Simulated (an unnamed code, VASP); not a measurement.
# Two plane-wave programs on LiC4

```xyz
5
Lattice="2.9899 -3.1420 0.0000 2.9899 3.1420 0.0000 0.0000 0.0000 2.3792" Properties=species:S:1:pos:R:3 pbc="T T T"
Li    0.0000    0.0000    0.0000
C     2.9899   -0.7899    0.0000
C     2.9899    0.7899    0.0000
C     3.9787    0.0000    1.1896
C     2.0012    0.0000    1.1896
```

Change from the starting cell: ordered vacancies on the cation sites of rutile (Cmmm, No. 65).

Alike in both runs: functional PBE; k mesh 10 × 10 × 16; occupations gaussian, width 0.1 eV; no spin polarisation.

The unnamed code relaxed the structure, and its values are those at the end. VASP's run is a single point on that final structure, the one shown.

|  | VASP | unnamed code |
| --- | --- | --- |
| version | VASP 6.6.1 | unnamed code |
| potentials or method | VASP PAW PBE potentials, release 64 (Li_sv, C) | scalar-relativistic, plane waves, PAW |
| plane-wave cutoff (eV) | 750 | 420 |
| valence electrons in the cell | 19 | 19 |

VASP gave:

| Property | Result |
| --- | --- |
| gap on the k mesh at the Fermi level (eV) | none |
| pressure (GPa) | 0.0 |
| rms of the force components (eV/Å) | 0.027 |

Question: Which values does the unnamed code return?

Answer: gap on the k mesh at the Fermi level (eV): none; pressure (GPa): 0.0; rms of the force components (eV/Å): 0.000.

A gap of «none» marks a metal or a gap that the smearing closes. With one functional, cell and mesh, what is left measures potentials, basis and numerics.

Time and hardware:

|  | unnamed code | VASP |
| --- | --- | --- |
| wall time | 88 s | not given |
| run on | 1 thread | 1 core |
| processor | Arm Neoverse V1 | Intel Xeon 8259CL |
| launch command | `dft run input.yaml --threads 1 --pin off --max-ram 2048MiB --backend cpu --events-out ev --progress --plain --runs-dir out` | `mpirun -np 1 vasp_std > vasp.out` |

Each run was timed once on a host shared with other jobs, which can slow it. The unnamed code's time covers its whole relaxation, of 7 steps. The unnamed code was a development build.
